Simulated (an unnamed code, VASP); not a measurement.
Two plane-wave programs on WS2

```
S W
1.0
     3.12037    0.00000    0.00000
    -1.56018    2.70232    0.00000
     0.00000    0.00000   24.46000
S W
2 1
Direct
  0.00000 0.00000 0.55606
  0.00000 0.00000 0.68453
  0.33333 0.66667 0.62018
```

Alike in both runs: task single point; functional PBEsol; dispersion D3(BJ); k mesh 12 × 12 × 1; occupations gaussian, width 0.04 eV; no spin polarisation.

|  | VASP | unnamed code |
| --- | --- | --- |
| version | VASP 6.6.1 | unnamed code |
| potentials or method | VASP PAW PBE potentials, release 64 (S, W_sv), cutoff 400 eV | scalar-relativistic, plane waves, PAW |
| valence electrons in the cell | 26 | 26 |

|  | VASP | unnamed code | unnamed code less VASP |
| --- | --- | --- | --- |
| gap on the k mesh at the Fermi level (eV) | 1.99 | 1.99 | 0.000 |
| least direct gap on the mesh (eV) | 2.05 | 2.05 | -0.004 |
| rms of the force components (eV/Å) | 0.052 | 0.046 | -0.0061 |

VASP's potentials were made for PBE, not for PBEsol, and the unnamed code warns of the same on its side.

Neither program's run includes spin-orbit coupling.

How long it took:

|  | VASP | unnamed code |
| --- | --- | --- |
| wall time | not given | 6.7 s |
| run on | 1 core | 2 threads |
| processor | AMD EPYC 9R45 (Zen 5) | Intel Xeon Platinum 8259CL (Skylake/Cascade Lake) |
| launch command | `mpirun -np 1 vasp_std > vasp.out` | `dft run input.yaml --threads 2 --pin off --max-ram 5120MiB --backend cpu --events-out ev --progress --plain --runs-dir out` |

Each time is that of a single run on a host shared with other jobs, which can slow it. A run may also have computed things that aren't shown. The unnamed code was a development build.
